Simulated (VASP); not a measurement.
# CdBRh3 (Pm-3m) in VASP: relaxation of cell and atoms with PBE

Aim: the relaxation of cell and atoms of CdBRh3 with PBE.

Program: VASP 6.6.1. These are calculated values, not measurements. Logs are shortened: lines on timing, memory, paths and dates and some standing lists are left out, and cuts for length are marked.

## (1) The cell of the first run

Symmetry: Pm-3m, No. 221, cubic system. Conventional cell: a = 4.139 Å, b = 4.139 Å, c = 4.139 Å, α = 90.00°, β = 90.00°, γ = 90.00°. Cd (site symmetry m-3m) has 12 Rh at 2.93 Å and 8 B at 3.58 Å within 3.9 Å. B (site symmetry m-3m) has 6 Rh at 2.07 Å within 2.7 Å. Within 2.7 Å of Rh (site symmetry 4/mmm) lie 2 B at 2.07 Å.

## (2) Relaxation of cell and atoms, PBE

Contents of INCAR:

```
SYSTEM = CdBRh3
PREC = Accurate
ENCUT = 500
EDIFF = 1E-7
ISMEAR = -1
SIGMA = 0.1
LREAL = .FALSE.
LASPH = .TRUE.
NELM = 120
ALGO = Normal
ISIF = 3
LWAVE = .FALSE.
LCHARG = .FALSE.
GGA = PE
IBRION = 2
NSW = 60
EDIFFG = -0.03
GGA_COMPAT = .FALSE.
NELMIN = 4
```

Contents of KPOINTS:

```
regular mesh
0
G
  5 5 5
  0 0 0
```

Contents of POSCAR:

```
CdBRh3
1.0
    4.1391288254      0.0000000000      0.0000000000
    0.0000000000      4.1391288254      0.0000000000
    0.0000000000      0.0000000000      4.1391288254
Cd B Rh
1 1 3
Direct
    0.0000000000      0.0000000000      0.0000000000
    0.5000000000      0.5000000000      0.5000000000
    0.5000000000      0.5000000000      0.0000000000
    0.0000000000      0.5000000000      0.5000000000
    0.5000000000      0.0000000000      0.5000000000
```

Potentials or basis: VASP PAW PBE potentials, release 64 (Cd, B, Rh_pv).

Launch:

```
$ cat potpaw_PBE.64/Cd/POTCAR potpaw_PBE.64/B/POTCAR potpaw_PBE.64/Rh_pv/POTCAR > POTCAR
$ mpirun -np 1 vasp_std > vasp.out
```

OUTCAR:

```text
SYSTEM = CdBRh3
   PREC = Accurate
   ENCUT = 500
   EDIFF = 1E-7
   ISMEAR = -1
   LREAL = .FALSE.
   LASPH = .TRUE.
   NELM = 120
   ISIF = 3
   GGA = PE
   IBRION = 2
   NSW = 60
   EDIFFG = -0.03
   NELMIN = 4

 ion  position               nearest neighbor table
   1  0.000  0.000  0.000-   3 2.93   4 2.93   5 2.93   4 2.93   5 2.93   3 2.93   4 2.93   4 2.93
                             3 2.93   5 2.93   5 2.93   3 2.93
   2  0.500  0.500  0.500-   3 2.07   4 2.07   5 2.07   3 2.07   5 2.07   4 2.07
   3  0.500  0.500  0.000-   2 2.07   2 2.07   4 2.93   5 2.93   1 2.93   4 2.93   5 2.93   1 2.93
                             5 2.93   5 2.93   1 2.93   4 2.93   4 2.93   1 2.93
   4  0.000  0.500  0.500-   2 2.07   2 2.07   3 2.93   5 2.93   1 2.93   3 2.93   1 2.93   5 2.93
                             1 2.93   1 2.93   3 2.93   5 2.93   3 2.93   5 2.93
   5  0.500  0.000  0.500-   2 2.07   2 2.07   3 2.93   4 2.93   1 2.93   3 2.93   1 2.93   3 2.93
                             4 2.93   3 2.93   1 2.93   4 2.93   1 2.93   4 2.93

  LATTYP: Found a simple cubic cell.
 ALAT       =     4.1391288254

  Lattice vectors:

 A1 = (   4.1391288254,   0.0000000000,   0.0000000000)
 A2 = (   0.0000000000,   4.1391288254,   0.0000000000)
 A3 = (   0.0000000000,   0.0000000000,   4.1391288254)

Analysis of symmetry for initial positions (statically):
=====================================================================
 Subroutine PRICEL returns:
 Original cell was already a primitive cell.

 Routine SETGRP: Setting up the symmetry group for a
 simple cubic supercell.

 Subroutine GETGRP returns: Found 48 space group operations
 (whereof 48 operations were pure point group operations)
 out of a pool of 48 trial point group operations.

The static configuration has the point symmetry O_h .

Analysis of symmetry for dynamics (positions and initial velocities):
=====================================================================
 Subroutine PRICEL returns:
 Original cell was already a primitive cell.

 Routine SETGRP: Setting up the symmetry group for a
 simple cubic supercell.

 Subroutine GETGRP returns: Found 48 space group operations
 (whereof 48 operations were pure point group operations)
 out of a pool of 48 trial point group operations.

The dynamic configuration has the point symmetry O_h .

 Subroutine INISYM returns: Found 48 space group operations
 (whereof 48 operations are pure point group operations),
 and found     1 'primitive' translations

----------------------------------------------------------------------------------------

                                     Primitive cell

  volume of cell :      70.9132

  direct lattice vectors                    reciprocal lattice vectors
     4.139128825  0.000000000  0.000000000     0.241596733  0.000000000  0.000000000
     0.000000000  4.139128825  0.000000000     0.000000000  0.241596733  0.000000000
     0.000000000  0.000000000  4.139128825     0.000000000  0.000000000  0.241596733

  length of vectors
     4.139128825  4.139128825  4.139128825     0.241596733  0.241596733  0.241596733

  position of ions in fractional coordinates (direct lattice)
     0.000000000  0.000000000  0.000000000
     0.500000000  0.500000000  0.500000000
     0.500000000  0.500000000  0.000000000
     0.000000000  0.500000000  0.500000000
     0.500000000  0.000000000  0.500000000

  ion indices of the primitive-cell ions
   primitive index   ion index
                 1           1
                 2           2
                 3           3
                 4           4
                 5           5

----------------------------------------------------------------------------------------

 KPOINTS: regular mesh

Automatic generation of k-mesh.
 Grid dimensions read from file:
 generate k-points for:    5    5    5

 Generating k-lattice:

  Cartesian coordinates                     Fractional coordinates (reciprocal lattice)
     0.048319347  0.000000000  0.000000000     0.200000000  0.000000000  0.000000000
     0.000000000  0.048319347  0.000000000     0.000000000  0.200000000  0.000000000
     0.000000000  0.000000000  0.048319347     0.000000000  0.000000000  0.200000000

  Length of vectors
     0.048319347  0.048319347  0.048319347

  Shift w.r.t. Gamma in fractional coordinates (k-lattice)
     0.000000000  0.000000000  0.000000000

 Subroutine IBZKPT returns following result:
 ===========================================

 Found     10 irreducible k-points:

 Following reciprocal coordinates:
            Coordinates               Weight
  0.000000  0.000000  0.000000      1.000000
  0.200000  0.000000  0.000000      6.000000
  0.400000  0.000000  0.000000      6.000000
  0.200000  0.200000  0.000000     12.000000
  0.400000  0.200000  0.000000     24.000000
  0.400000  0.400000  0.000000     12.000000
  0.200000  0.200000  0.200000      8.000000
  0.400000  0.200000  0.200000     24.000000
  0.400000  0.400000  0.200000     24.000000
  0.400000  0.400000  0.400000      8.000000
   k-points           NKPTS =     10   k-points in BZ     NKDIM =     10   number of bands    NBANDS=     36
   number of dos      NEDOS =    301   number of ions     NIONS =      5
   total plane-waves  NPLWV =  27000
   dimension x,y,z NGX =    30 NGY =   30 NGZ =   30
   dimension x,y,z NGXF=    60 NGYF=   60 NGZF=   60
   ions per type =               1   1   3
   NGX,Y,Z   is equivalent  to a cutoff of  12.05, 12.05, 12.05 a.u.
   NGXF,Y,Z  is equivalent  to a cutoff of  24.10, 24.10, 24.10 a.u.
 SYSTEM =  CdBRh3
   PREC   = accura    normal or accurate (medium, high low for compatibility)
   ISTART =      0    job   : 0-new  1-cont  2-samecut
   ICHARG =      2    charge: 1-file 2-atom 10-const
   ISPIN  =      1    spin polarized calculation?
   LNONCOLLINEAR =      F non collinear calculations
   LSORBIT =      F    spin-orbit coupling
   LASPH  =      T    aspherical Exc in radial PAW
   ENCUT  =  500.0 eV  36.75 Ry    6.06 a.u.   7.55  7.55  7.55*2*pi/ulx,y,z
   NELM   =    120;   NELMIN=  4; NELMDL= -5     # of ELM steps
   EDIFF  = 0.1E-06   stopping-criterion for ELM
   LREAL  =      F    real-space projection
   EDIFFG = -.3E-01   stopping-criterion for IOM
   NSW    =     60    number of steps for IOM
   IBRION =      2    ionic relax: 0-MD 1-quasi-New 2-CG
   NFREE  =      1    steps in history (QN), initial steepest desc. (CG)
   ISIF   =      3    stress and relaxation
   ISYM   =      2    0-nonsym 1-usesym 2-fastsym
   POTIM  = 0.5000    time-step for ionic-motion
   TEBEG  =    0.0;   TEEND  =   0.0 temperature during run
   PSTRESS=    0.0 pullay stress
   NELECT =      60.0000    total number of electrons
   NUPDOWN=      -1.0000    fix difference up-down
   EMIN   =  10.00;   EMAX   =-10.00  energy-range for DOS
   EFERMI =   0.00;   METHOD = LEGACY
   ISMEAR =    -1;   SIGMA  =   0.10  broadening in eV -4-tet -1-fermi 0-gaus
   EFERMI_NEDOS =   21; number of points for ismear=-14 and -15
   IALGO  =     38    algorithm
   IMIX   =      4    mixing-type and parameters
     AMIX     =   0.40;   BMIX     =  1.00
     AMIX_MAG =   1.60;   BMIX_MAG =  1.00
  volume/ion in A,a.u.               =      14.18        95.71
  Fermi-wavevector in a.u.,A,eV,Ry     =   1.548399  2.926050 32.620518  2.397540
  Thomas-Fermi vector in A             =   2.653355
   LORBIT       =      0    0 simple, 1 ext, 2 COOP (PROOUT), +10 PAW based schemes
   GGA     = PE    functional components
   LHFCALC =     F    Hartree Fock is set to
   AEXX    =    0.0000 exact exchange contribution
   IVDW    =     0    specifies the selected vdW correction
   LEPSILON=     F    determine dielectric tensor
   LRPA    =     F    only Hartree local field effects (RPA)
 conjugate gradient relaxation of ions
 non-spin polarized calculation
  energy-cutoff  :      500.00
  volume of cell :       70.91
 maximum number of plane-waves:      1815
 NGX is ok and might be reduce to    30

--------------------------------------- Ionic step        1  -------------------------------------------

 number of electron      59.9999994 magnetization

 Free energy of the ion-electron system (eV)
  ---------------------------------------------------
  ext. energy  EPLUGINS =         0.00000000
  ---------------------------------------------------
  free energy    TOTEN  =       -30.28618946 eV

  energy without entropy =      -30.12305044  energy(sigma->0) =      -30.20461995

------------------------ aborting loop because EDIFF is reached ----------------------------------------

  FORCE on cell =-STRESS in cart. coord.  units (eV):
  Direction    XX          YY          ZZ          XY          YZ          ZX
  --------------------------------------------------------------------------------------
  -------------------------------------------------------------------------------------
  Total        0.2265742      0.2265742      0.2265742     -0.0000000     -0.0000000      0.0000000
  in kB        5.1191081      5.1191081      5.1191081     -0.0000000     -0.0000000      0.0000000
  external PRESSURE =       5.1191081 kB  Pullay stress =       0.0000000 kB
[... 63 lines left out ...]
  energy  without entropy=      -30.1213410917  energy(sigma->0) =      -30.20362151

--------------------------------------- Ionic step        3  -------------------------------------------

 number of electron      59.9999991 magnetization

 Free energy of the ion-electron system (eV)
  ---------------------------------------------------
  ext. energy  EPLUGINS =         0.00000000
  ---------------------------------------------------
  free energy    TOTEN  =       -30.28649816 eV

  energy without entropy =      -30.12276879  energy(sigma->0) =      -30.20463347

 E-fermi :   7.6059     XC(G=0): -12.7890

 val. band max:        7.5824508854   @ k =   0.2000   0.2000   0.0000
 cond. band min:       7.6794662600   @ k =   0.2000   0.2000   0.0000
 fundamental gap:      0.0970153746
 Fermi energy:         7.6059381586

 k-point     1 :       0.0000    0.0000    0.0000
  band No.  band energies     occupation
      1     -38.7535      2.00000
      2     -38.7535      2.00000
      3     -38.7535      2.00000
      4     -38.2349      2.00000
      5     -38.2349      2.00000
      6     -38.2349      2.00000
[... 411 lines left out ...]
  FREE ENERGIE OF THE ION-ELECTRON SYSTEM (eV)
  ---------------------------------------------------
  free  energy   TOTEN  =       -30.2864981611 eV

  energy  without entropy=      -30.1227687881  energy(sigma->0) =      -30.20463347

 reached required accuracy - stopping structural energy minimisation
```

Wall time 47 s (1 thread of Intel Xeon 8481C, shared host); peak memory 0.18 GiB.

What came out:

```yaml
Free_energy: -30.2865 eV
Relaxed_volume: 14.22 Å³/atom
Relaxed_cell: a = 4.143 Å, b = 4.143 Å, c = 4.143 Å, α = 90.00°, β = 90.00°, γ = 90.00°
Space_group_after_relaxing_to_0.1_Å: Pm-3m (No. 221)
Energy_gained_by_relaxing: 0.1 meV/atom
Ionic_steps: 3
Pressure_after_relaxing: 0.0 GPa
Band_gap_on_the_k_mesh: zero (bands 30 and 31 overlap by 0.53 eV)
```

Step by step:
| step | energy change (eV) | largest force (eV/Å) | pressure (GPa) | volume (Å³) |
| --- | --- | --- | --- | --- |
| 1 | 0.0000 | 0.0000 | 0.51 | 70.91 |
| 2 | 0.0003 | 0.0000 | -0.70 | 71.38 |
| 3 | -0.0003 | 0.0000 | 0.01 | 71.11 |

Final structure:
```
Cd B Rh
1.0
     4.14290    0.00000    0.00000
     0.00000    4.14290    0.00000
     0.00000    0.00000    4.14290
Cd B Rh
1 1 3
Direct
  0.00000 0.00000 0.00000
  0.50000 0.50000 0.50000
  0.50000 0.50000 0.00000
  0.00000 0.50000 0.50000
  0.50000 0.00000 0.50000
```

The gap in the log of VASP goes by the Fermi energy; the results here count the filled bands.